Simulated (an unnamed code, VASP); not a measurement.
**Two plane-wave programs on Sn**

```
Sn
1.0
    -0.10948    3.17498    3.17498
     3.17498   -0.10948    3.17498
     3.17498    3.17498   -0.10948
Sn
2
Direct
  0.99676 0.99676 0.99676
  0.25324 0.25324 0.25324
```

Change from the starting cell: shear_111 strain -5.0%.

Alike in both runs: task single point; functional HSE06; k mesh 4 × 4 × 4; occupations fermi-dirac, width 0.02 eV; no spin polarisation.

|  | VASP | unnamed code |
| --- | --- | --- |
| version | VASP 6.6.1 | unnamed code |
| potentials or method | VASP PAW PBE potentials, release 64 (Sn_d) | plane waves, PAW |
| plane-wave cutoff (eV) | 520 | 420 |
| valence electrons in the cell | 28 | 28 |

```tsv
	VASP	unnamed code	unnamed code less VASP
pressure (GPa)	2.4	2.5	+0.09
traceless stress, the component that is largest in VASP (GPa)	0.93	0.93	+0.004
rms of the force components (eV/Å)	0.051	0.050	-0.0008
```

Atom by atom the forces differ by 0.001 eV/Å (rms over components). The unnamed code's warnings: filled band counts differ across k points, stress exchange threshold loose, stress scf threshold loose.

The k mesh is coarse, so the values compare programs but aren't converged.

Cost of the runs:

- unnamed code: 37 s of wall time on 4 threads of an Intel Xeon Platinum 8259CL (Skylake/Cascade Lake), started by `dft run input.yaml --threads 4 --pin off --max-ram 4608MiB --backend cpu --events-out ev --progress --plain --runs-dir out`.

Each time is that of a single run on a shared host, so it is rough. A run may also have computed things that aren't shown. The unnamed code was a development build. These times show the scale of the cost.
